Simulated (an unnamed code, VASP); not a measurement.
**Two plane-wave programs on Ti2C**

INCAR

```
ALGO     = Normal         # electronic algorithm
EDIFF    = 1E-6           # SCF threshold, eV
ENCUT    = 520            # plane-wave cutoff, eV
GGA      = PS             # functional
ISIF     = 2              # what is computed and relaxed
ISMEAR   = 0              # smearing method
LASPH    = True           # aspherical terms in the spheres
LCHARG   = True           # write CHGCAR
LELF     = True           # ELF
LREAL    = False          # projectors in reciprocal space
LVHAR    = True         
LWAVE    = False          # write WAVECAR
NBANDS   = 21             # bands
NELM     = 100            # most SCF steps
PREC     = Accurate       # precision mode
SIGMA    = 0.1            # smearing width, eV
```

File KPOINTS:

```
k-points
0
Gamma
  18 18 18
```

Contents of POSCAR:

```
Ti2C
1.0
    1.5406981810      0.8895225095      4.8137698526
   -1.5406981810      0.8895225095      4.8137698526
    0.0000000000     -1.7790450190      4.8137698526
Ti C
2 1
Direct
    0.5000000000      0.5000000000      0.5000000000
    0.7545021700      0.7545021700      0.7545021700
    0.2454978300      0.2454978300      0.2454978300
```

Input for the unnamed code:

```yaml
crystal:
  lattice:
    - [1.540698181, 0.8895225095, 4.8137698526]
    - [-1.540698181, 0.8895225095, 4.8137698526]
    - [0.0, -1.779045019, 4.8137698526]
  atoms:
    - { symbol: Ti, position: [0.5, 0.5, 0.5] }
    - { symbol: Ti, position: [0.75450217, 0.75450217, 0.75450217] }
    - { symbol: C, position: [0.24549783, 0.24549783, 0.24549783] }
basis:
  ecutwfc: 420
kpoints:
  mp_grid: { grid: [18, 18, 18] }
hamiltonian:
  xc: pbesol
scf:
  occupations: { method: gaussian, width: 0.1 }
  max_iter: 91
output:
  forces: true
  stress: true
  eigenvalues: true
```

Change from the starting cell: input fault: two atoms' positions swapped.

Alike in both runs: task single point; functional PBEsol; k mesh 18 × 18 × 18; occupations gaussian, width 0.1 eV; no spin polarisation.

|  | VASP | unnamed code |
| --- | --- | --- |
| version | VASP 6.6.1 | unnamed code |
| potentials or method | VASP PAW PBE potentials, release 64 (Ti_sv, C), cutoff 520 eV | scalar-relativistic, plane waves, PAW |
| valence electrons in the cell | 28 | 28 |

The unnamed code gave:

| Item | Value |
| --- | --- |
| gap on the k mesh at the Fermi level (eV) | none |
| pressure (GPa) | 12.6 |
| traceless stress, the component that is largest in VASP (GPa) | -14.26 |
| rms of the force components (eV/Å) | 3.549 |

Task: Which values does VASP return?

Result: gap on the k mesh at the Fermi level (eV): none; pressure (GPa): 13.8; traceless stress, the component that is largest in VASP (GPa): -14.47; rms of the force components (eV/Å): 3.666.

VASP's potentials were made for PBE, not for PBEsol. Atom by atom the forces differ by 0.117 eV/Å (rms over components). A gap of «none» marks a metal or a gap that the smearing closes.

Run times:

- unnamed code: 35 s of wall time on 1 thread of an Arm Neoverse V1, started by `dft run input.yaml --threads 1 --pin off --max-ram 2560MiB --backend cpu --events-out ev --progress --plain --runs-dir out`.

Each run was timed once on a host shared with other jobs, which can slow it. A run may also have computed things that aren't shown. The unnamed code was a development build. These times show the scale of the cost.
